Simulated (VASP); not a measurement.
Input of a VASP 6.6.1 run:

The input POSCAR:

```
ZnIn31O47
1.0
   10.2885650300      0.0000000000      0.0000000000
    0.0000000000     10.2885650300      0.0000000000
    0.0000000000      0.0000000000     10.2885650300
In Zn O
31 1 47
Direct
   -0.0024960600      0.7444704300      0.5439734100
    0.5033707100      0.2522876800      0.0290322800
   -0.0104514400      0.2492421700      0.4693270300
    0.5026053900      0.7501500100      0.9618501100
    0.2657783300      0.7510715300      0.2378777600
    0.7476621000      0.2507181200      0.7496025600
    0.2493151100      0.2545586000      0.7465342500
    0.7514147400      0.7480119100      0.2506266100
    0.0253503800      0.4946808200      0.2402443900
    0.5342419900      0.0013804300      0.7468323200
    0.4709935900     -0.0001344100      0.2485109000
    0.9656283700      0.5021328700      0.7506933000
   -0.0001265200      0.7529213600      0.0337042300
    0.4979411600      0.2524303700      0.5331831300
   -0.0006751800      0.2499752500      0.9632825900
    0.4982495800      0.7486629200      0.4656805100
    0.2500342500      0.0380162400      0.4976420000
    0.7475717800      0.5343284900     -0.0020441800
    0.0342280700      0.0019815600      0.7475694700
    0.5334761000      0.5008049500      0.2501122400
    0.2504974800      0.7529069800      0.7479968500
    0.7476862500      0.2457059000      0.2480421700
    0.2570630400      0.2421610900      0.2356432200
    0.7480479200      0.7496071000      0.7507265700
    0.4627738900      0.5011129200      0.7465716500
    0.9696383700     -0.0001591300      0.2502162800
    0.2509368100      0.4689973600     -0.0009874200
    0.7503635200      0.9621882100      0.5020346200
    0.2521896800      0.9675539700     -0.0062783000
    0.7479458700      0.4647657200      0.4998828900
    0.7524684700      0.0331308100     -0.0019713300
    0.2628888600      0.5380187000      0.5117806600
    0.3890065800      0.1566118900      0.3775437700
    0.8880917900      0.6567773900      0.8845225600
    0.6556502700      0.8836760000      0.8884765400
    0.3437393400      0.6203932300      0.8912086600
    0.8469644600      0.1075079300      0.3888260800
    0.1086509600      0.1588487800      0.6136828000
    0.6105258500      0.6552754600      0.1167251100
    0.3508595800      0.1158511100      0.1022137000
    0.8403469100      0.6154544400      0.6126090400
    0.3878876700      0.6546177800      0.6163774600
    0.8921084600      0.1538484000      0.1159638600
    0.1172570700      0.1313953900      0.3435589400
    0.6155262300      0.6095361000      0.8433322600
    0.3804358300      0.6147958200      0.3430664000
    0.8827625400      0.1107860900      0.8430012700
    0.3834345600      0.8907205500      0.8410804900
    0.8808859100      0.3784443400      0.3416726900
    0.3966025100      0.8497075100      0.1113909200
    0.8861054700      0.3460803700      0.6183268100
    0.1165926300      0.3922987700      0.8477839000
    0.6216192200      0.8882751600      0.3456734700
    0.1236339500      0.8912968900      0.1589100900
    0.6149432900      0.3898016600      0.6540239500
    0.1048360300      0.5085259900      0.4208603800
    0.6109018400      0.1542894600      0.8807357500
    0.1101704800      0.8494074000      0.8837425800
    0.6097625700      0.3439949900      0.3809917300
    0.3442395100      0.8851570700      0.3850441900
    0.8447811100      0.3830541300      0.8895498000
    0.3410727700      0.3836463100      0.6045029800
    0.8476526900      0.8830099100      0.1131842300
    0.1535170200      0.6208383200      0.1166834100
    0.6547240100      0.1175264700      0.6076805900
    0.1130475600      0.6218631100      0.6635188300
    0.6191349400      0.1091260100      0.1520642300
    0.3892329400      0.3477538000      0.8811415100
    0.9061165900      0.8308549500      0.3811585100
    0.1538913600      0.8862202600      0.6053449400
    0.6535923200      0.3825503800      0.1094614200
    0.1555972300      0.1206235900      0.8862332400
    0.6547753000      0.6159386200      0.3891375900
    0.3815414100      0.1117418900      0.6516996300
    0.8813550200      0.6095563500      0.1529128900
    0.3814433100      0.3902032300      0.1545269900
    0.8814656500      0.8891834000      0.6552322700
    0.1129199000      0.3447598600      0.1205358800
    0.6089145900      0.8440977400      0.6163951400
```

INCAR.step1

```
SYSTEM = ZnIn31O47
PREC     = Accurate       ! precision mode
ENCUT    = 580            ! plane-wave cutoff, eV
ISMEAR   = -1             ! smearing method
SIGMA    = 0.01           ! smearing width, eV
LREAL    = Auto         
LASPH    = .True.         ! aspherical terms in the spheres
NELM     = 120            ! most SCF steps
NBANDS   = 394            ! bands
NELECT   = 696.0        
GGA      = PE             ! functional
ALGO     = Normal         ! electronic algorithm
EDIFF    = 1E-5           ! SCF threshold, eV
LWAVE    = .True.         ! write WAVECAR
LCHARG   = .False.        ! write CHGCAR
GGA_COMPAT= .False.
```

Contents of INCAR.step2:

```
SYSTEM = ZnIn31O47
PREC     = Accurate       ! precision mode
ENCUT    = 580            ! plane-wave cutoff, eV
EDIFF    = 1E-6           ! SCF threshold, eV
ISMEAR   = -1             ! smearing method
SIGMA    = 0.01           ! smearing width, eV
LREAL    = Auto         
LASPH    = .True.         ! aspherical terms in the spheres
NELM     = 120            ! most SCF steps
ALGO     = Normal         ! electronic algorithm
ISIF     = 2              ! what is computed and relaxed
LWAVE    = .False.        ! write WAVECAR
LCHARG   = .False.        ! write CHGCAR
METAGGA  = R2SCAN         ! meta-GGA
LMIXTAU  = .True.       
NBANDS   = 394            ! bands
NELECT   = 696.0        
ISTART   = 1            
GGA_COMPAT= .False.
```

File KPOINTS:

```
Automatic mesh
0
Gamma
  1 1 1
  0 0 0
```

Potentials or basis: VASP PAW PBE potentials, release 64 (In_d, Zn, O).

Run with:

```sh
$ cat potpaw_PBE.64/In_d/POTCAR potpaw_PBE.64/Zn/POTCAR potpaw_PBE.64/O/POTCAR > POTCAR
$ cp INCAR.step1 INCAR
$ mpirun -np 1 vasp_gam > vasp.out
$ cp INCAR.step2 INCAR
$ mpirun -np 1 vasp_gam > vasp.out
```

Q: Predict the largest force.

A: 0.170 eV/Å.

Forces in eV/Å, atoms in the order of the input:
```
In  -0.033 -0.034  0.143
In  -0.001 -0.005 -0.004
In  -0.089 -0.004  0.044
In  -0.003  0.008  0.002
In   0.088  0.023 -0.052
In   0.008  0.009 -0.005
In  -0.005  0.010 -0.002
In  -0.016 -0.014 -0.021
In  -0.058 -0.018  0.037
In  -0.003 -0.006  0.008
In   0.009 -0.003 -0.030
In   0.019  0.014 -0.043
In  -0.031 -0.010 -0.025
In   0.006  0.019  0.004
In  -0.010  0.002 -0.010
In  -0.017 -0.035  0.030
In   0.026 -0.015  0.038
In   0.001  0.004 -0.004
In  -0.004 -0.009  0.009
In  -0.003 -0.006  0.017
In  -0.004 -0.057 -0.027
In   0.013  0.025  0.006
In   0.050 -0.052 -0.090
In  -0.002 -0.024 -0.012
In   0.000  0.023 -0.025
In  -0.044  0.013 -0.024
In   0.013 -0.016 -0.022
In  -0.023  0.024  0.012
In   0.032 -0.002 -0.014
In   0.013  0.005  0.017
In  -0.007  0.005 -0.009
Zn   0.048 -0.017  0.096
O   -0.050 -0.032 -0.001
O   -0.036 -0.016  0.022
O   -0.014  0.003 -0.031
O    0.020 -0.028 -0.005
O    0.028 -0.043 -0.029
O    0.025 -0.022 -0.020
O    0.034 -0.027 -0.017
O    0.000  0.003  0.046
O    0.017  0.003  0.038
O    0.004  0.006  0.010
O   -0.026 -0.023 -0.018
O    0.008  0.048  0.003
O   -0.012  0.044  0.037
O    0.063  0.112 -0.061
O    0.020  0.027  0.023
O    0.004 -0.028  0.017
O   -0.008 -0.087  0.003
O   -0.046  0.006 -0.003
O   -0.049 -0.005 -0.018
O   -0.011 -0.040  0.039
O   -0.008 -0.030  0.021
O   -0.015 -0.025 -0.014
O   -0.019 -0.039 -0.021
O    0.022  0.023 -0.168
O    0.031 -0.008  0.010
O    0.036  0.031  0.026
O    0.027  0.017  0.020
O    0.025  0.026 -0.056
O    0.025  0.014 -0.023
O    0.049 -0.031  0.064
O    0.034  0.005  0.031
O   -0.012  0.002  0.037
O   -0.027 -0.014  0.042
O   -0.078  0.117  0.046
O   -0.003  0.036  0.000
O   -0.028  0.022  0.013
O   -0.031  0.014  0.031
O   -0.026  0.041  0.030
O   -0.034  0.014  0.015
O   -0.025 -0.013 -0.028
O   -0.014 -0.012 -0.044
O    0.009  0.038 -0.033
O    0.019  0.023 -0.012
O    0.003 -0.051 -0.028
O    0.004 -0.022 -0.039
O    0.041  0.025  0.011
O    0.053  0.035 -0.011
```

Caveat: the k points lie up to 0.61 Å⁻¹ apart; the cell carries a net charge on a neutralising background, which shifts energy and pressure; the PAW data sets were made with another functional, which shifts forces and pressure a little.

Timing: the r2SCAN single point behind this (79 atoms in its input) took 2.1 h of wall time on one MPI rank of Intel Xeon 8259CL. The host was shared with other jobs.
